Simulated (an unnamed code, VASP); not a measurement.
## SnO in VASP and in the unnamed code

```
Sn O
1.0
     3.70930    0.00000    0.00000
     0.00000    3.70930    0.00000
     0.00000    0.00000    4.42340
Sn O
2 2
Direct
  0.00000 0.50000 0.24560
  0.50000 0.00000 0.75440
  0.00000 0.00000 0.00000
  0.50000 0.50000 0.00000
```

Alike in both runs: task single point; functional LDA; k mesh 10 × 10 × 8; occupations gaussian, width 0.15 eV; no spin polarisation.

|  | VASP | unnamed code |
| --- | --- | --- |
| version | VASP 6.6.1 | unnamed code |
| potentials or method | VASP PAW LDA potentials, release 64 (Sn_d, O), cutoff 520 eV | scalar-relativistic, plane waves, PAW |
| valence electrons in the cell | 40 | 40 |

```tsv
	VASP	unnamed code	unnamed code less VASP
gap on the k mesh at the Fermi level (eV)	none	none	-
pressure (GPa)	10.3	9.6	-0.73
traceless stress, the component that is largest in VASP (GPa)	0.38	0.44	+0.062
rms of the force components (eV/Å)	0.628	0.560	-0.0678
```

LDA's correlation is that of Perdew and Zunger in VASP and of Perdew and Wang (1992) in the unnamed code. Atom by atom the forces differ by 0.068 eV/Å (rms over components). A gap of «none» marks a metal or a gap that the smearing closes.

Time and hardware:

|  | VASP | unnamed code |
| --- | --- | --- |
| wall time | not given | 13 s |
| run on | 1 core | 1 thread |
| processor | AMD EPYC 9R45 (Zen 5) | AMD EPYC 7R43 (Zen 3) |
| launch command | `mpirun -np 1 vasp_std > vasp.out` | `dft run input.yaml --threads 1 --pin off --max-ram 2048MiB --backend cpu --events-out ev --progress --plain --runs-dir out` |

Each time is that of a single run on a shared host, so it is rough. A time includes anything else that the run computed. The unnamed code was a development build. These times show the scale of the cost.
